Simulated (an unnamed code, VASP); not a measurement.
## One calculation of YAlC4N4, two programs

```
Y Al C N
1.0
     6.23144    0.00000    0.00000
     0.00000    6.23144    0.00000
     0.00000    0.00000    6.23144
Y Al C N
1 1 4 4
Direct
  0.50000 0.50000 0.50000
  0.00000 0.00000 0.00000
  0.18141 0.18141 0.18141
  0.18141 0.81859 0.81859
  0.81859 0.18141 0.81859
  0.81859 0.81859 0.18141
  0.29114 0.29114 0.29114
  0.29114 0.70886 0.70886
  0.70886 0.29114 0.70886
  0.70886 0.70886 0.29114
```

Alike in both runs: functional PBE; k mesh 4 × 4 × 4; occupations gaussian, width 0.1 eV; no spin polarisation.

The unnamed code relaxed the structure, and its values are those at the end. VASP's run is a single point on that final structure, the one shown.

```csv
,VASP,unnamed code
version,VASP 6.6.1,unnamed code
potentials or method,"VASP PAW PBE potentials, release 64 (Y_sv, Al, C_h, N_h)","scalar-relativistic, plane waves, PAW"
plane-wave cutoff (eV),1330,420
valence electrons in the cell,50,50
```

VASP gave:

* gap on the k mesh at the Fermi level (eV): none
* pressure (GPa): 0.2
* rms of the force components (eV/Å): 0.003

**Question.** What did the unnamed code give for the same quantities?

**Answer.** gap on the k mesh at the Fermi level (eV): none; pressure (GPa): 0.3; rms of the force components (eV/Å): 0.007.

A gap of «none» marks a metal or a gap that the smearing closes.

How long it took:

|  | unnamed code | VASP |
| --- | --- | --- |
| wall time | 14 s | not given |
| run on | 1 thread | 1 core |
| processor | AMD EPYC 9R45 (Zen 5) | Intel Xeon Platinum 8259CL (Skylake/Cascade Lake) |
| launch command | `dft run input.yaml --threads 1 --pin off --max-ram 2560MiB --backend cpu --events-out ev --progress --plain --runs-dir out` | `mpirun -np 1 vasp_std > vasp.out` |

Each run was timed once on a shared host, so it is rough. The unnamed code's time covers its whole relaxation, of 5 steps. The unnamed code was a development build.
